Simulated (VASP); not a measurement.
# Ta16Cu in VASP: single point with PBE+D3(BJ)

Aim: the single point of Ta16Cu with PBE+D3(BJ).

Everything below comes from runs of VASP 6.6.1. Logs are shortened: lines on timing, memory, paths and dates and some standing lists are left out, and cuts for length are marked.

## 1. The cell of the first run

The cell holds a slab with vacuum, 17 atoms: a = 6.570 Å, b = 6.570 Å, c = 21.910 Å, α = 90.00°, β = 90.00°, γ = 90.00°.

## 2. Single point, PBE+D3(BJ)

INCAR reads:

```
PREC     = Accurate       # precision mode
ENCUT    = 520            # plane-wave cutoff, eV
EDIFF    = 1E-6           # SCF threshold, eV
ISMEAR   = 0              # smearing method
SIGMA    = 0.1            # smearing width, eV
LREAL    = Auto         
LASPH    = True           # aspherical terms in the spheres
NELM     = 80             # most SCF steps
ALGO     = Normal         # electronic algorithm
ISIF     = 2              # what is computed and relaxed
LWAVE    = False          # write WAVECAR
LCHARG   = False          # write CHGCAR
LDIPOL   = True         
IDIPOL   = 3            
DIPOL    = 0.5 0.5 0.308
GGA      = PE             # functional
IVDW     = 12             # dispersion correction
NBANDS   = 108            # bands
```

KPOINTS reads:

```
Automatic mesh
0
Gamma
  4 4 1
```

POSCAR reads:

```
Ta16Cu
1.0
    6.5699959905      0.0000000000      0.0000000000
    0.0000000000      6.5699959905      0.0000000000
    0.0000000000      0.0000000000     21.9099229040
Ta Cu
16 1
Direct
    0.2500000000      0.2500000000      0.1825656812
    0.2500000000      0.7500000000      0.1825656812
    0.7500000000      0.2500000000      0.1825656812
    0.7500000000      0.7500000000      0.1825656812
    0.0000000000      0.0000000000      0.2575316683
    0.0000000000      0.5000000000      0.2575316683
    0.5000000000      0.0000000000      0.2575316683
    0.5000000000      0.5000000000      0.2575316683
    0.2500000000      0.2500000000      0.3326484497
    0.2500000000      0.7500000000      0.3326484497
    0.7500000000      0.2500000000      0.3326484497
    0.7500000000      0.7500000000      0.3326484497
    0.0000000000      0.0000000000      0.4020973941
    0.0000000000      0.5000000000      0.4020973941
    0.5000000000      0.0000000000      0.4020973941
    0.5000000000      0.5000000000      0.4020973941
    0.1250000000      0.2500000000      0.5435857970
```

Potentials or basis: VASP PAW PBE potentials, release 64 (Ta_pv, Cu).

The run is started by

```bash
> cat potpaw_PBE.64/Ta_pv/POTCAR potpaw_PBE.64/Cu/POTCAR > POTCAR
> mpirun -np 1 vasp_std > vasp.out
```

OUTCAR:

```text
PREC = Accurate
   ENCUT = 520
   EDIFF = 1E-6
   ISMEAR = 0
   LREAL = Auto
   LASPH = True
   NELM = 80
   ISIF = 2
   GGA = PE
   IVDW = 12
 IVDW          = 12

 ion  position               nearest neighbor table
   1  0.250  0.250  0.183-   5 2.84   6 2.84   7 2.84   8 2.84   2 3.28   3 3.28   2 3.28   3 3.28
                             9 3.29
   2  0.250  0.750  0.183-   5 2.84   6 2.84   7 2.84   8 2.84   1 3.28   4 3.28   1 3.28   4 3.28
                            10 3.29
   3  0.750  0.250  0.183-   5 2.84   6 2.84   7 2.84   8 2.84   1 3.28   4 3.28   4 3.28   1 3.28
                            11 3.29
   4  0.750  0.750  0.183-   5 2.84   6 2.84   7 2.84   8 2.84   2 3.28   3 3.28   3 3.28   2 3.28
                            12 3.29
   5  0.000  0.000  0.258-   1 2.84   2 2.84   3 2.84   4 2.84   9 2.85  10 2.85  11 2.85  12 2.85
                            13 3.17   7 3.28   6 3.28   6 3.28   7 3.28
   6  0.000  0.500  0.258-   1 2.84   2 2.84   3 2.84   4 2.84   9 2.85  10 2.85  11 2.85  12 2.85
                            14 3.17   8 3.28   5 3.28   5 3.28   8 3.28
   7  0.500  0.000  0.258-   1 2.84   2 2.84   3 2.84   4 2.84   9 2.85  10 2.85  11 2.85  12 2.85
                            15 3.17   8 3.28   5 3.28   8 3.28   5 3.28
   8  0.500  0.500  0.258-   1 2.84   2 2.84   3 2.84   4 2.84   9 2.85  10 2.85  11 2.85  12 2.85
                            16 3.17   7 3.28   6 3.28   7 3.28   6 3.28
   9  0.250  0.250  0.333-  13 2.78  14 2.78  15 2.78  16 2.78   5 2.85   6 2.85   7 2.85   8 2.85
                            10 3.28  11 3.28  10 3.28  11 3.28   1 3.29
  10  0.250  0.750  0.333-  13 2.78  14 2.78  15 2.78  16 2.78   5 2.85   6 2.85   7 2.85   8 2.85
                             9 3.28  12 3.28   9 3.28  12 3.28   2 3.29
  11  0.750  0.250  0.333-  13 2.78  14 2.78  15 2.78  16 2.78   5 2.85   6 2.85   7 2.85   8 2.85
                             9 3.28  12 3.28  12 3.28   9 3.28   3 3.29
  12  0.750  0.750  0.333-  13 2.78  14 2.78  15 2.78  16 2.78   5 2.85   6 2.85   7 2.85   8 2.85
                            10 3.28  11 3.28  11 3.28  10 3.28   4 3.29
  13  0.000  0.000  0.402-   9 2.78  10 2.78  11 2.78  12 2.78   5 3.17  14 3.28  15 3.28  14 3.28
                            15 3.28
  14  0.000  0.500  0.402-   9 2.78  10 2.78  11 2.78  12 2.78   6 3.17  13 3.28  16 3.28  13 3.28
                            16 3.28
  15  0.500  0.000  0.402-   9 2.78  10 2.78  11 2.78  12 2.78   7 3.17  13 3.28  16 3.28  16 3.28
                            13 3.28
  16  0.500  0.500  0.402-   9 2.78  10 2.78  11 2.78  12 2.78   8 3.17  14 3.28  15 3.28  15 3.28
                            14 3.28
  17  0.125  0.250  0.544-

  LATTYP: Found a simple tetragonal cell.
 ALAT       =     6.5699959905
 C/A-ratio  =     3.3348457040

  Lattice vectors:

 A1 = (   6.5699959905,   0.0000000000,   0.0000000000)
 A2 = (   0.0000000000,   6.5699959905,   0.0000000000)
 A3 = (   0.0000000000,   0.0000000000,  21.9099229040)

Analysis of symmetry for initial positions (statically):
=====================================================================
 Subroutine PRICEL returns:
 Original cell was already a primitive cell.

 Routine SETGRP: Setting up the symmetry group for a
 simple tetragonal supercell.

 Subroutine GETGRP returns: Found  2 space group operations
 (whereof  1 operations were pure point group operations)
 out of a pool of 16 trial point group operations.

The static configuration has the point symmetry C_1 .
 The point group associated with its full space group is C_1h.

Analysis of symmetry for dynamics (positions and initial velocities):
=====================================================================
 Subroutine PRICEL returns:
 Original cell was already a primitive cell.

 Routine SETGRP: Setting up the symmetry group for a
 simple tetragonal supercell.

 Subroutine GETGRP returns: Found  2 space group operations
 (whereof  1 operations were pure point group operations)
 out of a pool of 16 trial point group operations.

The dynamic configuration has the point symmetry C_1 .
 The point group associated with its full space group is C_1h.

 Subroutine INISYM returns: Found  2 space group operations
 (whereof  1 operations are pure point group operations),
 and found     1 'primitive' translations

----------------------------------------------------------------------------------------

                                     Primitive cell

  volume of cell :     945.7385

  direct lattice vectors                    reciprocal lattice vectors
[... 63 lines left out ...]

  Shift w.r.t. Gamma in fractional coordinates (k-lattice)
     0.000000000  0.000000000  0.000000000

 Subroutine IBZKPT returns following result:
 ===========================================

 Found      9 irreducible k-points:

 Following reciprocal coordinates:
            Coordinates               Weight
  0.000000  0.000000  0.000000      1.000000
  0.250000  0.000000  0.000000      2.000000
  0.000000  0.250000  0.000000      2.000000
  0.500000  0.000000  0.000000      1.000000
  0.000000  0.500000  0.000000      1.000000
  0.250000  0.250000  0.000000      4.000000
  0.500000  0.250000  0.000000      2.000000
 -0.250000  0.500000  0.000000      2.000000
  0.500000  0.500000  0.000000      1.000000
   k-points           NKPTS =      9   k-points in BZ     NKDIM =      9   number of bands    NBANDS=    108
   number of dos      NEDOS =    301   number of ions     NIONS =     17
   total plane-waves  NPLWV = 420000
   dimension x,y,z NGX =    50 NGY =   50 NGZ =  168
   dimension x,y,z NGXF=   100 NGYF=  100 NGZF=  336
   ions per type =              16   1
   NGX,Y,Z   is equivalent  to a cutoff of  12.65, 12.65, 12.75 a.u.
   NGXF,Y,Z  is equivalent  to a cutoff of  25.30, 25.30, 25.49 a.u.
 SYSTEM =  unknown system
   PREC   = accura    normal or accurate (medium, high low for compatibility)
   ISTART =      0    job   : 0-new  1-cont  2-samecut
   ICHARG =      2    charge: 1-file 2-atom 10-const
   ISPIN  =      1    spin polarized calculation?
   LNONCOLLINEAR =      F non collinear calculations
   LSORBIT =      F    spin-orbit coupling
   LASPH  =      T    aspherical Exc in radial PAW
   ENCUT  =  520.0 eV  38.22 Ry    6.18 a.u.  12.22 12.22 40.74*2*pi/ulx,y,z
   NELM   =     80;   NELMIN=  2; NELMDL= -5     # of ELM steps
   EDIFF  = 0.1E-05   stopping-criterion for ELM
   LREAL  =      T    real-space projection
   EDIFFG = 0.1E-04   stopping-criterion for IOM
   NSW    =      0    number of steps for IOM
   IBRION =     -1    ionic relax: 0-MD 1-quasi-New 2-CG
   NFREE  =      0    steps in history (QN), initial steepest desc. (CG)
   ISIF   =      2    stress and relaxation
   ISYM   =      2    0-nonsym 1-usesym 2-fastsym
   POTIM  = 0.5000    time-step for ionic-motion
   TEBEG  =    0.0;   TEEND  =   0.0 temperature during run
   PSTRESS=    0.0 pullay stress
   NELECT =     187.0000    total number of electrons
   NUPDOWN=      -1.0000    fix difference up-down
   EMIN   =  10.00;   EMAX   =-10.00  energy-range for DOS
   EFERMI =   0.00;   METHOD = LEGACY
   ISMEAR =     0;   SIGMA  =   0.10  broadening in eV -4-tet -1-fermi 0-gaus
   EFERMI_NEDOS =   21; number of points for ismear=-14 and -15
   IALGO  =     38    algorithm
   IMIX   =      4    mixing-type and parameters
     AMIX     =   0.40;   BMIX     =  1.00
     AMIX_MAG =   1.60;   BMIX_MAG =  1.00
  volume/ion in A,a.u.               =      55.63       375.42
  Fermi-wavevector in a.u.,A,eV,Ry     =   0.953744  1.802314 12.376227  0.909627
  Thomas-Fermi vector in A             =   2.082427
   LORBIT       =      0    0 simple, 1 ext, 2 COOP (PROOUT), +10 PAW based schemes
   GGA     = PE    functional components
   LHFCALC =     F    Hartree Fock is set to
   AEXX    =    0.0000 exact exchange contribution
   IVDW    =    12    specifies the selected vdW correction
   LEPSILON=     F    determine dielectric tensor
   LRPA    =     F    only Hartree local field effects (RPA)
 non-spin polarized calculation
 Gauss-broadening in eV      SIGMA  =   0.10
  energy-cutoff  :      520.00
  volume of cell :      945.74
 maximum number of plane-waves:     25516
 NGX is ok and might be reduce to    50

 dipolmoment           0.000000      0.000000     -4.605333 electrons x Angstroem

 number of electron     186.9999975 magnetization

 dipolmoment           0.000000      0.000000      0.037151 electrons x Angstroem

 Free energy of the ion-electron system (eV)
  ---------------------------------------------------
  ext. energy  EPLUGINS =         0.00000000
  ---------------------------------------------------
  free energy    TOTEN  =      -176.02414231 eV

  energy without entropy =     -175.94657923  energy(sigma->0) =     -175.98536077

 E-fermi :  -0.7663     XC(G=0):  -5.2550

 val. band max:       -0.8040294519   @ k =   0.0000   0.0000   0.0000
 cond. band min:      -0.7478476724   @ k =   0.0000   0.2500   0.0000
 fundamental gap:      0.0561817795
 Fermi energy:        -0.7663304112

 k-point     1 :       0.0000    0.0000    0.0000
  band No.  band energies     occupation
      1     -35.7529      2.00000
      2     -35.7521      2.00000
      3     -35.7391      2.00000
      4     -35.7374      2.00000
      5     -35.7348      2.00000
      6     -35.7324      2.00000
[... 961 lines left out ...]
    104      -0.3009      0.00000
    105      -0.2991      0.00000
 [bands above 105 left out]

------------------------ aborting loop because EDIFF is reached ----------------------------------------

 vacuum level on the upper side and lower side of the slab       (xc-potential included)        -0.120        -0.248

 Edisp (eV)   -6.86386

 E8    (eV) :    -3.7248

  FORCE on cell =-STRESS in cart. coord.  units (eV):
  Direction    XX          YY          ZZ          XY          YZ          ZX
  --------------------------------------------------------------------------------------
  -------------------------------------------------------------------------------------
  Total     -19.17095   -19.81048    -7.41472     0.00000     0.00000    -0.29020
  in kB     -32.47754   -33.56098   -12.56129     0.00000     0.00000    -0.49163
  external pressure =      -26.20 kB  Pullay stress =        0.00 kB

 VOLUME and BASIS-vectors are now :
 -----------------------------------------------------------------------------
  energy-cutoff  :      520.00
  volume of cell :      945.74
      direct lattice vectors                 reciprocal lattice vectors
     6.569995990  0.000000000  0.000000000     0.152207094  0.000000000  0.000000000
     0.000000000  6.569995990  0.000000000     0.000000000  0.152207094  0.000000000
     0.000000000  0.000000000 21.909922904     0.000000000  0.000000000  0.045641420

 POSITION                                       TOTAL-FORCE (eV/Angst)
 -----------------------------------------------------------------------------------
      1.64250      1.64250      4.00000        -0.004783      0.000000      0.539721
      1.64250      4.92750      4.00000         0.024149      0.000000      0.492250
      4.92750      1.64250      4.00000         0.000157      0.000000      0.507729
      4.92750      4.92750      4.00000        -0.019510      0.000000      0.450624
      0.00000      0.00000      5.64250         0.023181      0.035593     -0.560830
      0.00000      3.28500      5.64250         0.023181     -0.035593     -0.560830
[... 9 lines left out ...]
      3.28500      3.28500      8.80992        -0.137864     -0.128378      0.065487
      0.82125      1.64250     11.90992        -0.101425      0.000000     -1.454968
 -----------------------------------------------------------------------------------
    total drift:                               -0.000102      0.000000     -0.003285

  FREE ENERGIE OF THE ION-ELECTRON SYSTEM (eV)
  ---------------------------------------------------
  free  energy   TOTEN  =      -182.8880028380 eV

  energy  without entropy=     -182.8104397619  energy(sigma->0) =     -182.84922130

 vacuum level on the upper side and lower side of the slab         3.288         3.159
```

Wall time 1.5 h (1 thread of Intel Xeon 8259CL, shared host); peak memory 1.2 GiB.

Results:

- Free energy: -182.8880 eV
- Largest force: 1.458 eV/Å
- Band gap on the k mesh: zero (an odd number of electrons rules out a gap without spin polarisation)
- Dispersion energy per atom: -0.404 eV

Forces on the atoms (eV/Å):
```
Ta  -0.005  0.000  0.540
Ta   0.024  0.000  0.492
Ta   0.000  0.000  0.508
Ta  -0.020  0.000  0.451
Ta   0.023  0.036 -0.561
Ta   0.023 -0.036 -0.561
Ta  -0.024  0.032 -0.503
Ta  -0.024 -0.032 -0.503
Ta   0.019  0.000 -0.245
Ta  -0.005  0.000  0.054
Ta   0.005  0.000 -0.001
Ta  -0.032  0.000  0.110
Ta   0.196  0.375  0.772
Ta   0.196 -0.375  0.772
Ta  -0.138  0.128  0.065
Ta  -0.138 -0.128  0.065
Cu  -0.101  0.000 -1.455
```

Caveat: spin-orbit coupling is left out, which moves the levels of the heavy elements.

The gap in the log of VASP goes by the Fermi energy; the results here count the filled bands.